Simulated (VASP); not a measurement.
# Al (Fm-3m) in VASP: relaxation of cell and atoms with PBE

Aim: the relaxation of cell and atoms of Al with PBE.

Everything below comes from runs of VASP 6.6.1. Logs are shortened: lines on timing, memory, paths and dates and some standing lists are left out, and cuts for length are marked.

### Step 1. The cell of the first run

It takes space group Fm-3m (No. 225, cubic). Conventional cell: a = 4.050 Å, b = 4.050 Å, c = 4.050 Å, α = 90.00°, β = 90.00°, γ = 90.00°. Al (site symmetry m-3m) has 12 Al at 2.86 Å within 3.8 Å.

### Step 2. Relaxation of cell and atoms, PBE

File INCAR:

```
SYSTEM = Al
PREC = Accurate
ENCUT = 500
EDIFF = 1E-7
ISMEAR = -1
SIGMA = 0.05
LREAL = .FALSE.
LASPH = .TRUE.
NELM = 120
ALGO = Normal
ISIF = 3
LWAVE = .FALSE.
LCHARG = .FALSE.
GGA = PE
IBRION = 2
NSW = 60
EDIFFG = -0.01
GGA_COMPAT = .FALSE.
NELMIN = 4
```

File KPOINTS:

```
Automatic mesh
0
G
  9 9 9
  0 0 0
```

File POSCAR:

```
Al
1.0
    0.0000000000      2.0248050000      2.0248050000
    2.0248050000      0.0000000000      2.0248050000
    2.0248050000      2.0248050000      0.0000000000
Al
1
Direct
    0.0000000000      0.0000000000      0.0000000000
```

Potentials or basis: VASP PAW PBE potentials, release 64 (Al).

Launch:

```bash
cat potpaw_PBE.64/Al/POTCAR > POTCAR
mpirun -np 1 vasp_std > vasp.out
```

OUTCAR:

```text
SYSTEM = Al
   PREC = Accurate
   ENCUT = 500
   EDIFF = 1E-7
   ISMEAR = -1
   LREAL = .FALSE.
   LASPH = .TRUE.
   NELM = 120
   ISIF = 3
   GGA = PE
   IBRION = 2
   NSW = 60
   EDIFFG = -0.01
   NELMIN = 4

 ion  position               nearest neighbor table
   1  0.000  0.000  0.000-

  LATTYP: Found a face centered cubic cell.
 ALAT       =     4.0496100000

  Lattice vectors:

 A1 = (   0.0000000000,   2.0248050000,   2.0248050000)
 A2 = (   2.0248050000,   0.0000000000,   2.0248050000)
 A3 = (   2.0248050000,   2.0248050000,   0.0000000000)

Analysis of symmetry for initial positions (statically):
=====================================================================
 Subroutine PRICEL returns:
 Original cell was already a primitive cell.

 Routine SETGRP: Setting up the symmetry group for a
 face centered cubic supercell.

 Subroutine GETGRP returns: Found 48 space group operations
 (whereof 48 operations were pure point group operations)
 out of a pool of 48 trial point group operations.

The static configuration has the point symmetry O_h .

Analysis of symmetry for dynamics (positions and initial velocities):
=====================================================================
 Subroutine PRICEL returns:
 Original cell was already a primitive cell.

 Routine SETGRP: Setting up the symmetry group for a
 face centered cubic supercell.

 Subroutine GETGRP returns: Found 48 space group operations
 (whereof 48 operations were pure point group operations)
 out of a pool of 48 trial point group operations.

The dynamic configuration has the point symmetry O_h .

 Subroutine INISYM returns: Found 48 space group operations
 (whereof 48 operations are pure point group operations),
 and found     1 'primitive' translations

----------------------------------------------------------------------------------------

                                     Primitive cell

  volume of cell :      16.6027

  direct lattice vectors                    reciprocal lattice vectors
     0.000000000  2.024805000  2.024805000    -0.246937359  0.246937359  0.246937359
     2.024805000  0.000000000  2.024805000     0.246937359 -0.246937359  0.246937359
     2.024805000  2.024805000  0.000000000     0.246937359  0.246937359 -0.246937359

  length of vectors
     2.863506692  2.863506692  2.863506692     0.427708053  0.427708053  0.427708053

  position of ions in fractional coordinates (direct lattice)
     0.000000000  0.000000000  0.000000000

  ion indices of the primitive-cell ions
   primitive index   ion index
                 1           1

----------------------------------------------------------------------------------------

 KPOINTS: Automatic mesh

Automatic generation of k-mesh.
 Grid dimensions read from file:
 generate k-points for:    9    9    9

 Generating k-lattice:

  Cartesian coordinates                     Fractional coordinates (reciprocal lattice)
    -0.027437484  0.027437484  0.027437484     0.111111111  0.000000000  0.000000000
     0.027437484 -0.027437484  0.027437484     0.000000000  0.111111111  0.000000000
     0.027437484  0.027437484 -0.027437484     0.000000000  0.000000000  0.111111111

  Length of vectors
     0.047523117  0.047523117  0.047523117

  Shift w.r.t. Gamma in fractional coordinates (k-lattice)
     0.000000000  0.000000000  0.000000000

 Subroutine IBZKPT returns following result:
 ===========================================

 Found     35 irreducible k-points:

 Following reciprocal coordinates:
            Coordinates               Weight
  0.000000  0.000000  0.000000      1.000000
  0.111111  0.000000  0.000000      8.000000
  0.222222  0.000000  0.000000      8.000000
  0.333333  0.000000  0.000000      8.000000
  0.444444  0.000000  0.000000      8.000000
  0.111111  0.111111  0.000000      6.000000
[... 16 lines left out ...]
 -0.333333  0.333333  0.000000     12.000000
  0.444444  0.444444  0.000000      6.000000
 [... further k-points ...]
   k-points           NKPTS =     35   k-points in BZ     NKDIM =     35   number of bands    NBANDS=      5
   number of dos      NEDOS =    301   number of ions     NIONS =      1
   total plane-waves  NPLWV =  13824
   dimension x,y,z NGX =    24 NGY =   24 NGZ =   24
   dimension x,y,z NGXF=    48 NGYF=   48 NGZF=   48
   ions per type =               1
   NGX,Y,Z   is equivalent  to a cutoff of  13.93, 13.93, 13.93 a.u.
   NGXF,Y,Z  is equivalent  to a cutoff of  27.87, 27.87, 27.87 a.u.
 SYSTEM =  Al
   PREC   = accura    normal or accurate (medium, high low for compatibility)
   ISTART =      0    job   : 0-new  1-cont  2-samecut
   ICHARG =      2    charge: 1-file 2-atom 10-const
   ISPIN  =      1    spin polarized calculation?
   LNONCOLLINEAR =      F non collinear calculations
   LSORBIT =      F    spin-orbit coupling
   LASPH  =      T    aspherical Exc in radial PAW
   ENCUT  =  500.0 eV  36.75 Ry    6.06 a.u.   5.22  5.22  5.22*2*pi/ulx,y,z
   NELM   =    120;   NELMIN=  4; NELMDL= -5     # of ELM steps
   EDIFF  = 0.1E-06   stopping-criterion for ELM
   LREAL  =      F    real-space projection
   EDIFFG = -.1E-01   stopping-criterion for IOM
   NSW    =     60    number of steps for IOM
   IBRION =      2    ionic relax: 0-MD 1-quasi-New 2-CG
   NFREE  =      1    steps in history (QN), initial steepest desc. (CG)
   ISIF   =      3    stress and relaxation
   ISYM   =      2    0-nonsym 1-usesym 2-fastsym
   POTIM  = 0.5000    time-step for ionic-motion
   TEBEG  =    0.0;   TEEND  =   0.0 temperature during run
   PSTRESS=    0.0 pullay stress
   NELECT =       3.0000    total number of electrons
   NUPDOWN=      -1.0000    fix difference up-down
   EMIN   =  10.00;   EMAX   =-10.00  energy-range for DOS
   EFERMI =   0.00;   METHOD = LEGACY
   ISMEAR =    -1;   SIGMA  =   0.05  broadening in eV -4-tet -1-fermi 0-gaus
   EFERMI_NEDOS =   21; number of points for ismear=-14 and -15
   IALGO  =     38    algorithm
   IMIX   =      4    mixing-type and parameters
     AMIX     =   0.40;   BMIX     =  1.00
     AMIX_MAG =   1.60;   BMIX_MAG =  1.00
  volume/ion in A,a.u.               =      16.60       112.04
  Fermi-wavevector in a.u.,A,eV,Ry     =   0.925526  1.748991 11.654733  0.856599
  Thomas-Fermi vector in A             =   2.051390
   LORBIT       =      0    0 simple, 1 ext, 2 COOP (PROOUT), +10 PAW based schemes
   GGA     = PE    functional components
   LHFCALC =     F    Hartree Fock is set to
   AEXX    =    0.0000 exact exchange contribution
   IVDW    =     0    specifies the selected vdW correction
   LEPSILON=     F    determine dielectric tensor
   LRPA    =     F    only Hartree local field effects (RPA)
 conjugate gradient relaxation of ions
 non-spin polarized calculation
  energy-cutoff  :      500.00
  volume of cell :       16.60
 maximum number of plane-waves:       436
 NGX is ok and might be reduce to    24

--------------------------------------- Ionic step        1  -------------------------------------------

 number of electron       3.0000000 magnetization

 Free energy of the ion-electron system (eV)
  ---------------------------------------------------
  ext. energy  EPLUGINS =         0.00000000
  ---------------------------------------------------
  free energy    TOTEN  =        -3.71831396 eV

  energy without entropy =       -3.71319923  energy(sigma->0) =       -3.71575660

------------------------ aborting loop because EDIFF is reached ----------------------------------------

  FORCE on cell =-STRESS in cart. coord.  units (eV):
  Direction    XX          YY          ZZ          XY          YZ          ZX
  --------------------------------------------------------------------------------------
  -------------------------------------------------------------------------------------
  Total       -0.0230877     -0.0230877     -0.0230877      0.0000000     -0.0000000      0.0000000
  in kB       -2.2279785     -2.2279785     -2.2279785      0.0000000     -0.0000000      0.0000000
  external PRESSURE =      -2.2279785 kB  Pullay stress =       0.0000000 kB

 VOLUME and BASIS-vectors are now :
 -----------------------------------------------------------------------------
  energy-cutoff  :      500.00
  volume of cell :       16.60
      direct lattice vectors                 reciprocal lattice vectors
     0.000000000  2.024805000  2.024805000    -0.246937359  0.246937359  0.246937359
     2.024805000  0.000000000  2.024805000     0.246937359 -0.246937359  0.246937359
     2.024805000  2.024805000  0.000000000     0.246937359  0.246937359 -0.246937359

 POSITION                                       TOTAL-FORCE (eV/Angst)
 -----------------------------------------------------------------------------------
      0.00000      0.00000      0.00000         0.000000      0.000000      0.000000
 -----------------------------------------------------------------------------------
    total drift:                                0.000000     -0.000000     -0.000000

  FREE ENERGIE OF THE ION-ELECTRON SYSTEM (eV)
  ---------------------------------------------------
  free  energy   TOTEN  =        -3.7183139642 eV

  energy  without entropy=       -3.7131992294  energy(sigma->0) =       -3.71575660

--------------------------------------- Ionic step        2  -------------------------------------------

 number of electron       3.0000000 magnetization

 Free energy of the ion-electron system (eV)
  ---------------------------------------------------
  ext. energy  EPLUGINS =         0.00000000
  ---------------------------------------------------
  free energy    TOTEN  =        -3.71834652 eV

  energy without entropy =       -3.71319411  energy(sigma->0) =       -3.71577031

 E-fermi :   7.9427     XC(G=0): -10.1855

 val. band max:        7.8347364302   @ k =   0.4444   0.4444   0.0000
 cond. band min:       7.9774600154   @ k =  -0.4444   0.3333   0.1111
 fundamental gap:      0.1427235851
 Fermi energy:         7.9426809814

 k-point     1 :       0.0000    0.0000    0.0000
  band No.  band energies     occupation
      1      -3.1436      2.00000
      2      20.5746      0.00000
      3      20.5746      0.00000
      4      20.5746      0.00000
      5      22.0453      0.00000

 k-point     2 :       0.1111    0.0000    0.0000
  band No.  band energies     occupation
      1      -2.8089      2.00000
      2      16.8356      0.00000
      3      19.7465      0.00000
      4      19.7465      0.00000
      5      22.6911      0.00000

 k-point     3 :       0.2222    0.0000    0.0000
  band No.  band energies     occupation
      1      -1.8095      2.00000
      2      12.4445      0.00000
      3      18.9731      0.00000
      4      18.9731      0.00000
      5      22.3607      0.00000

 k-point     4 :       0.3333    0.0000    0.0000
  band No.  band energies     occupation
      1      -0.1591      2.00000
      2       8.4658      0.00006
      3      18.7194      0.00000
      4      18.7194      0.00000
      5      21.3093      0.00000

 k-point     5 :       0.4444    0.0000    0.0000
  band No.  band energies     occupation
      1       2.1198      2.00000
      2       5.0122      2.00000
      3      19.0210      0.00000
      4      19.0210      0.00000
      5      19.8893      0.00000

 k-point     6 :       0.1111    0.1111    0.0000
  band No.  band energies     occupation
      1      -2.6975      2.00000
      2      18.1862      0.00000
      3      18.1862      0.00000
      4      18.4584      0.00000
      5      21.0985      0.00000
[... 113 lines left out ...]
 k-point    21 :       0.4444    0.3333    0.0000
  band No.  band energies     occupation
      1       2.4320      2.00000
      2      10.1521      0.00000
      3      10.8691      0.00000
      4      14.1233      0.00000
      5      15.4552      0.00000

 k-point    22 :      -0.4444    0.3333    0.0000
  band No.  band energies     occupation
      1       4.6259      2.00000
      2       7.4743      1.99983
      3       8.7324      0.00000
      4      14.4127      0.00000
      5      16.0174      0.00000

 k-point    23 :      -0.3333    0.3333    0.0000
  band No.  band energies     occupation
      1       4.6711      2.00000
      2       6.8979      2.00000
      3       8.3601      0.00047
      4      15.2756      0.00000
      5      17.0393      0.00000

 k-point    24 :       0.4444    0.4444    0.0000
  band No.  band energies     occupation
      1       3.7837      2.00000
      2       7.8347      1.79299
      3      13.3387      0.00000
      4      13.6472      0.00000
      5      13.6472      0.00000

 [... further k-points ...]
[... 5 lines left out ...]
  --------------------------------------------------------------------------------------
  -------------------------------------------------------------------------------------
  Total        0.0041453      0.0041453      0.0041453     -0.0000000     -0.0000000     -0.0000000
  in kB        0.4013686      0.4013686      0.4013686     -0.0000000     -0.0000000     -0.0000000
  external PRESSURE =       0.4013686 kB  Pullay stress =       0.0000000 kB

 VOLUME and BASIS-vectors are now :
 -----------------------------------------------------------------------------
  energy-cutoff  :      500.00
  volume of cell :       16.55
      direct lattice vectors                 reciprocal lattice vectors
     0.000000000  2.022549751  2.022549751    -0.247212707  0.247212707  0.247212707
     2.022549751 -0.000000000  2.022549751     0.247212707 -0.247212707  0.247212707
     2.022549751  2.022549751  0.000000000     0.247212707  0.247212707 -0.247212707

 POSITION                                       TOTAL-FORCE (eV/Angst)
 -----------------------------------------------------------------------------------
      0.00000      0.00000      0.00000         0.000000      0.000000     -0.000000
 -----------------------------------------------------------------------------------
    total drift:                                0.000000     -0.000000     -0.000000

  FREE ENERGIE OF THE ION-ELECTRON SYSTEM (eV)
  ---------------------------------------------------
  free  energy   TOTEN  =        -3.7183465191 eV

  energy  without entropy=       -3.7131941075  energy(sigma->0) =       -3.71577031

 reached required accuracy - stopping structural energy minimisation
```

It took 5.1 s on 1 thread of Intel Xeon 8481C, shared host; peak memory 0.13 GiB.

Results:

| Quantity | Value |
| --- | --- |
| Free energy | -3.7183 eV |
| Relaxed volume | 16.55 Å³/atom |
| Relaxed cell | a = 2.860 Å, b = 2.860 Å, c = 2.860 Å, α = 60.00°, β = 60.00°, γ = 60.00° |
| Space group after relaxing (to 0.1 Å) | Fm-3m (No. 225) |
| Energy gained by relaxing | 0.0 meV/atom |
| Ionic steps | 2 |
| Pressure after relaxing | 0.0 GPa |
| Band gap on the k mesh | zero (an odd number of electrons rules out a gap without spin polarisation) |

Final structure:
```
Al
1.0
     0.00000    2.02255    2.02255
     2.02255    0.00000    2.02255
     2.02255    2.02255    0.00000
Al
1
Cartesian
  0.0000 0.0000 0.0000
```

The gap in the log of VASP goes by the Fermi energy; the results here count the filled bands.